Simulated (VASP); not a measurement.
# Ga (Fm-3m) in VASP: a series of runs

Ga is run at these levels: PBE+D3(BJ); tasks: single point.

All numbers are computed with VASP 6.6.1; they aren't measurements. Logs are shortened: lines on timing, memory, paths and dates and some standing lists are left out, and cuts for length are marked.

## Step 1: The cell of the first run

The structure is cubic, space group Fm-3m (No. 225). Conventional cell: a = 4.359 Å, b = 4.359 Å, c = 4.359 Å, α = 90.00°, β = 90.00°, γ = 90.00°. Ga (site symmetry m-3m) has 12 Ga at 3.08 Å within 4.1 Å.

This isn't the form of Ga at room conditions, which is orthorhombic.

## Step 2: Single point, PBE+D3(BJ)

INCAR

```
PREC = Accurate
ENCUT = 500
EDIFF = 1E-6
ISMEAR = 0
SIGMA = 0.1
LREAL = F
LASPH = T
NELM = 120
ALGO = Normal
ISIF = 2
LWAVE = F
LCHARG = F
GGA = PE
IVDW = 12
NBANDS = 12
GGA_COMPAT = F
```

KPOINTS

```
regular mesh
0
Gamma
  8 8 8
```

POSCAR

```
Ga
1.0
    0.0000000000      2.1794893789      2.1794893789
    2.1794893789      0.0000000000      2.1794893789
    2.1794893789      2.1794893789      0.0000000000
Ga
1
Direct
    0.0000000000      0.0000000000      0.0000000000
```

Potentials or basis: VASP PAW PBE potentials, release 64 (Ga_d).

Started as:

```sh
$ cat potpaw_PBE.64/Ga_d/POTCAR > POTCAR
$ mpirun -np 1 vasp_std > vasp.out
```

OUTCAR:

```text
PREC = Accurate
   ENCUT = 500
   EDIFF = 1E-6
   ISMEAR = 0
   LREAL = F
   LASPH = T
   NELM = 120
   ISIF = 2
   GGA = PE
   IVDW = 12
 IVDW          = 12

 ion  position               nearest neighbor table
   1  0.000  0.000  0.000-

  LATTYP: Found a face centered cubic cell.
 ALAT       =     4.3589787578

  Lattice vectors:

 A1 = (   0.0000000000,   2.1794893789,   2.1794893789)
 A2 = (   2.1794893789,   0.0000000000,   2.1794893789)
 A3 = (   2.1794893789,   2.1794893789,   0.0000000000)

Analysis of symmetry for initial positions (statically):
=====================================================================
 Subroutine PRICEL returns:
 Original cell was already a primitive cell.

 Routine SETGRP: Setting up the symmetry group for a
 face centered cubic supercell.

 Subroutine GETGRP returns: Found 48 space group operations
 (whereof 48 operations were pure point group operations)
 out of a pool of 48 trial point group operations.

The static configuration has the point symmetry O_h .

Analysis of symmetry for dynamics (positions and initial velocities):
=====================================================================
 Subroutine PRICEL returns:
 Original cell was already a primitive cell.

 Routine SETGRP: Setting up the symmetry group for a
 face centered cubic supercell.

 Subroutine GETGRP returns: Found 48 space group operations
 (whereof 48 operations were pure point group operations)
 out of a pool of 48 trial point group operations.

The dynamic configuration has the point symmetry O_h .

 Subroutine INISYM returns: Found 48 space group operations
 (whereof 48 operations are pure point group operations),
 and found     1 'primitive' translations

----------------------------------------------------------------------------------------

                                     Primitive cell

  volume of cell :      20.7059

  direct lattice vectors                    reciprocal lattice vectors
     0.000000000  2.179489379  2.179489379    -0.229411533  0.229411533  0.229411533
     2.179489379  0.000000000  2.179489379     0.229411533 -0.229411533  0.229411533
     2.179489379  2.179489379  0.000000000     0.229411533  0.229411533 -0.229411533

  length of vectors
     3.082263439  3.082263439  3.082263439     0.397352431  0.397352431  0.397352431

  position of ions in fractional coordinates (direct lattice)
     0.000000000  0.000000000  0.000000000

  ion indices of the primitive-cell ions
   primitive index   ion index
                 1           1

----------------------------------------------------------------------------------------
[... 82 lines left out ...]
   NUPDOWN=      -1.0000    fix difference up-down
   EMIN   =  10.00;   EMAX   =-10.00  energy-range for DOS
   EFERMI =   0.00;   METHOD = LEGACY
   ISMEAR =     0;   SIGMA  =   0.10  broadening in eV -4-tet -1-fermi 0-gaus
   EFERMI_NEDOS =   21; number of points for ismear=-14 and -15
   IALGO  =     38    algorithm
   IMIX   =      4    mixing-type and parameters
     AMIX     =   0.40;   BMIX     =  1.00
     AMIX_MAG =   1.60;   BMIX_MAG =  1.00
  volume/ion in A,a.u.               =      20.71       139.73
  Fermi-wavevector in a.u.,A,eV,Ry     =   1.401817  2.649049 26.736669  1.965090
  Thomas-Fermi vector in A             =   2.524640
   LORBIT       =      0    0 simple, 1 ext, 2 COOP (PROOUT), +10 PAW based schemes
   GGA     = PE    functional components
   LHFCALC =     F    Hartree Fock is set to
   AEXX    =    0.0000 exact exchange contribution
   IVDW    =    12    specifies the selected vdW correction
   LEPSILON=     F    determine dielectric tensor
   LRPA    =     F    only Hartree local field effects (RPA)
 non-spin polarized calculation
 Gauss-broadening in eV      SIGMA  =   0.10
  energy-cutoff  :      500.00
  volume of cell :       20.71
 maximum number of plane-waves:       544
 NGX is ok and might be reduce to    24
   NGX = 11   NGY = 11   NGZ = 11

 number of electron      12.9999989 magnetization

 Free energy of the ion-electron system (eV)
  ---------------------------------------------------
  ext. energy  EPLUGINS =         0.00000000
  ---------------------------------------------------
  free energy    TOTEN  =        -2.84340009 eV

  energy without entropy =       -2.84235357  energy(sigma->0) =       -2.84287683

 E-fermi :   4.8291     XC(G=0): -10.5646

 val. band max:        4.6701205263   @ k =  -0.3750   0.3750   0.0000
 cond. band min:       4.9680380443   @ k =   0.5000   0.2500   0.1250
 fundamental gap:      0.2979175180
 Fermi energy:         4.8291192109

 k-point     1 :       0.0000    0.0000    0.0000
  band No.  band energies     occupation
      1     -10.1033      2.00000
      2     -10.1033      2.00000
      3     -10.1033      2.00000
      4     -10.0092      2.00000
      5     -10.0092      2.00000
      6      -5.6315      2.00000
      7      15.9521      0.00000
      8      15.9521      0.00000
      9      15.9521      0.00000
     10      20.0077      0.00000
     11      20.0077      0.00000
     12      20.0078      0.00000
[... 331 lines left out ...]
 k-point    24 :      -0.3750    0.2500    0.1250
  band No.  band energies     occupation
      1     -10.1157      2.00000
      2     -10.1125      2.00000
      3     -10.0290      2.00000
      4      -9.9966      2.00000
      5      -9.9314      2.00000
      6       0.7524      2.00000
      7       2.2630      2.00000
      8       8.8081      0.00000
      9      10.2970      0.00000
     10      17.1321      0.00000
     11      19.3850      0.00000
     12      24.8539      0.00000

 [... further k-points ...]

------------------------ aborting loop because EDIFF is reached ----------------------------------------

 Edisp (eV)   -0.27593

 E8    (eV) :    -0.1287

  FORCE on cell =-STRESS in cart. coord.  units (eV):
  Direction    XX          YY          ZZ          XY          YZ          ZX
  --------------------------------------------------------------------------------------
  -------------------------------------------------------------------------------------
  Total      -0.73273    -0.73273    -0.73273     0.00000    -0.00000     0.00000
  in kB     -56.69683   -56.69683   -56.69683     0.00000    -0.00000     0.00000
  external pressure =      -56.70 kB  Pullay stress =        0.00 kB

 VOLUME and BASIS-vectors are now :
 -----------------------------------------------------------------------------
  energy-cutoff  :      500.00
  volume of cell :       20.71
      direct lattice vectors                 reciprocal lattice vectors
     0.000000000  2.179489379  2.179489379    -0.229411533  0.229411533  0.229411533
     2.179489379  0.000000000  2.179489379     0.229411533 -0.229411533  0.229411533
     2.179489379  2.179489379  0.000000000     0.229411533  0.229411533 -0.229411533

 POSITION                                       TOTAL-FORCE (eV/Angst)
 -----------------------------------------------------------------------------------
      0.00000      0.00000      0.00000         0.000000     -0.000000     -0.000000
 -----------------------------------------------------------------------------------
    total drift:                               -0.000000     -0.000000     -0.000000

  FREE ENERGIE OF THE ION-ELECTRON SYSTEM (eV)
  ---------------------------------------------------
  free  energy   TOTEN  =        -3.1193308366 eV

  energy  without entropy=       -3.1182843113  energy(sigma->0) =       -3.11880757
```

OSZICAR:

```text
N       E                     dE             d eps       ncg     rms          rms(c)
DAV:   1     0.417541807127E+02    0.41754E+02   -0.66267E+03   748   0.176E+03
DAV:   2    -0.653677380018E+00   -0.42408E+02   -0.40729E+02   724   0.244E+02
DAV:   3    -0.284491930140E+01   -0.21912E+01   -0.21825E+01   824   0.444E+01
DAV:   4    -0.286581370158E+01   -0.20894E-01   -0.20892E-01   824   0.476E+00
DAV:   5    -0.286605197252E+01   -0.23827E-03   -0.23827E-03   844   0.483E-01    0.736E-01
DAV:   6    -0.284800536647E+01    0.18047E-01   -0.28545E-02   852   0.321E+00    0.387E-01
DAV:   7    -0.284382158665E+01    0.41838E-02   -0.59944E-03  1044   0.120E+00    0.109E-01
DAV:   8    -0.284339411172E+01    0.42747E-03   -0.58744E-04   824   0.430E-01    0.898E-03
DAV:   9    -0.284339957007E+01   -0.54583E-05   -0.64211E-06  1024   0.339E-02    0.292E-03
DAV:  10    -0.284340009114E+01   -0.52107E-06   -0.19216E-07   544   0.587E-03
   1 F= -.31193308E+01 E0= -.31188076E+01  d E =-.104653E-02
```

stdout:

```text
POSCAR found type information on POSCAR Ga
 POSCAR found :  1 types and       1 ions
 scaLAPACK will be used
 LDA part: xc-table for (Slater+PW92), standard interpolation
 POSCAR, INCAR and KPOINTS ok, starting setup
 FFT: planning ... GRIDC
 FFT: planning ... GRID_SOFT
 FFT: planning ... GRID
 WAVECAR not read
 entering main loop
```

Run time: 6 s. Hardware: 1 thread of AMD EPYC 7R13 (Zen 3), shared host; peak memory 0.11 GiB.

What came out:

| Item | Value |
| --- | --- |
| Free energy | -3.1193 eV |
| Pressure | -5.7 GPa |
| Band gap on the k mesh | zero (an odd number of electrons rules out a gap without spin polarisation) |
| Dispersion energy per atom | -0.276 eV |

Caveat: the cell stands under tension.

## Step 3: Single point, PBE+D3(BJ)

This run uses another cell than the first one, of 17.91 Å³/atom.

INCAR

```
SYSTEM = Ga
PREC = Accurate ; ENCUT = 500
EDIFF = 1E-6 ; ISMEAR = 0
SIGMA = 0.1 ; LREAL = .FALSE.
LASPH = .TRUE. ; NELM = 120
ALGO = Normal ; ISIF = 2
LWAVE = .FALSE. ; LCHARG = .FALSE.
GGA = PE ; IVDW = 12
NBANDS = 12 ; GGA_COMPAT = .FALSE.
```

KPOINTS

```
Automatic mesh
0
G
  16 16 16
  0 0 0
```

POSCAR

```
Ga
1.0
    0.0000000000      2.0766752000      2.0766752000
    2.0766752000      0.0000000000      2.0766752000
    2.0766752000      2.0766752000      0.0000000000
Ga
1
Direct
    0.0000000000      0.0000000000      0.0000000000
```

Potentials or basis: VASP PAW PBE potentials, release 64 (Ga_d).

Started as:

```sh
$ cat potpaw_PBE.64/Ga_d/POTCAR > POTCAR
$ mpirun -np 1 vasp_std > vasp.out
```

OUTCAR:

```text
SYSTEM = Ga
   PREC = Accurate
   ENCUT = 500
   EDIFF = 1E-6
   ISMEAR = 0
   LREAL = .FALSE.
   LASPH = .TRUE.
   NELM = 120
   ISIF = 2
   GGA = PE
   IVDW = 12
 IVDW          = 12

 ion  position               nearest neighbor table
   1  0.000  0.000  0.000-

  LATTYP: Found a face centered cubic cell.
 ALAT       =     4.1533504000

  Lattice vectors:

 A1 = (   0.0000000000,   2.0766752000,   2.0766752000)
 A2 = (   2.0766752000,   0.0000000000,   2.0766752000)
 A3 = (   2.0766752000,   2.0766752000,   0.0000000000)

Analysis of symmetry for initial positions (statically):
[... 540 lines left out ...]

------------------------ aborting loop because EDIFF is reached ----------------------------------------

 Edisp (eV)   -0.32071

 E8    (eV) :    -0.1499

  FORCE on cell =-STRESS in cart. coord.  units (eV):
  Direction    XX          YY          ZZ          XY          YZ          ZX
  --------------------------------------------------------------------------------------
  -------------------------------------------------------------------------------------
  Total       0.00295     0.00295     0.00295     0.00000    -0.00000    -0.00000
  in kB       0.26368     0.26368     0.26368     0.00000    -0.00000    -0.00000
  external pressure =        0.26 kB  Pullay stress =        0.00 kB

 VOLUME and BASIS-vectors are now :
 -----------------------------------------------------------------------------
  energy-cutoff  :      500.00
  volume of cell :       17.91
      direct lattice vectors                 reciprocal lattice vectors
     0.000000000  2.076675200  2.076675200    -0.240769476  0.240769476  0.240769476
     2.076675200  0.000000000  2.076675200     0.240769476 -0.240769476  0.240769476
     2.076675200  2.076675200  0.000000000     0.240769476  0.240769476 -0.240769476

 POSITION                                       TOTAL-FORCE (eV/Angst)
 -----------------------------------------------------------------------------------
      0.00000      0.00000      0.00000         0.000000      0.000000      0.000000
 -----------------------------------------------------------------------------------
    total drift:                               -0.000000     -0.000000     -0.000000

  FREE ENERGIE OF THE ION-ELECTRON SYSTEM (eV)
  ---------------------------------------------------
  free  energy   TOTEN  =        -3.1979908248 eV

  energy  without entropy=       -3.1949657746  energy(sigma->0) =       -3.19647830
```

Wall time 22 s (1 thread of AMD EPYC 7R13 (Zen 3), shared host); peak memory 0.14 GiB.

Results:

- Free energy: -3.1980 eV
- Pressure: 0.0 GPa
- Band gap on the k mesh: zero (an odd number of electrons rules out a gap without spin polarisation)
- Dispersion energy per atom: -0.321 eV

The gap in the log of VASP goes by the Fermi energy; the results here count the filled bands.